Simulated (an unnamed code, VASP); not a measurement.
# Two plane-wave programs on Li2S

```
Li S
1.0
     0.00000    2.91917    2.91917
     2.91917    0.00000    2.91917
     2.91917    2.91917    0.00000
Li S
2 1
Direct
  0.25000 0.25000 0.25000
  0.75000 0.75000 0.75000
  0.00000 0.00000 0.00000
```

Alike in both runs: task single point; functional PBE; k mesh 5 × 5 × 5; no spin polarisation.

```csv
,VASP,unnamed code
version,VASP 6.6.1,unnamed code
potentials or method,"VASP PAW PBE potentials, release 64 (Li_sv, S), cutoff 750 eV",PAW plane waves
occupations,"fermi-dirac, width 0.1 eV",fermi-dirac
valence electrons in the cell,12,12
```

```csv
,VASP,unnamed code,unnamed code less VASP
gap on the k mesh at the Fermi level (eV),3.69,3.69,+0.001
pressure (GPa),-2.6,-2.4,+0.12
```

Run times:

|  | VASP | unnamed code |
| --- | --- | --- |
| wall time | not given | 0.37 s |
| run on | 1 core | 1 thread |
| processor | Intel Xeon 8259CL | Intel Xeon 6975P-C (Granite Rapids) |
| launch command | `mpirun -np 1 vasp_std > vasp.out` | `dft run input.yaml --threads 1 --pin off --max-ram 2560MiB --backend cpu --events-out ev --progress --plain --runs-dir out` |

Each run was timed once on a host shared with other jobs, which can slow it. A run may also have computed things that aren't shown. The unnamed code was a development build. These times show the scale of the cost.
